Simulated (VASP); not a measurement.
Here is a VASP 6.6.1 calculation.

File INCAR:

```
ALGO = Normal ; EDIFF = 1E-8
ENCUT = 400 ; GGA = PS
GGA_COMPAT = F ; ISIF = 2
ISMEAR = -1 ; LASPH = T
LCHARG = F ; LEFG = T
LREAL = F ; LWAVE = F
NBANDS = 16 ; NELM = 120
PREC = Accurate ; SIGMA = 0.01
```

File KPOINTS:

```
k-points
0
Gamma
  8 8 8
```

Contents of POSCAR:

```
ZnS
1.0
    0.0000000000      2.6776035000      2.7046500000
    2.6776035000      0.0000000000      2.7046500000
    2.6776035000      2.6776035000      0.0000000000
Zn S
1 1
Direct
    0.0000000000      0.0000000000      0.0000000000
    0.7500000000      0.7500000000      0.7500000000
```

Potentials or basis: VASP PAW PBE potentials, release 64 (Zn, S).

Run with:

```bash
$ cat potpaw_PBE.64/Zn/POTCAR potpaw_PBE.64/S/POTCAR > POTCAR
$ mpirun -np 1 vasp_std > vasp.out
```

(1) Predict the band gap on the k mesh.

(2) Estimate the pressure.

Answers

(1) 2.04 eV.

(2) -0.8 GPa.

Caveat: the cell differs from its parent crystal (equal xx and yy strain of -1 %); without QUAD_EFG the Cq values of the log hold for a quadrupole moment of 1 mb, not for the nuclei; the PAW data sets were made with another functional, which shifts forces and pressure a little.

Time and hardware: the VASP run behind this (2 atoms in its input) took 64 s on one MPI rank of Intel Xeon 8259CL. The host was shared, so the time is rough.
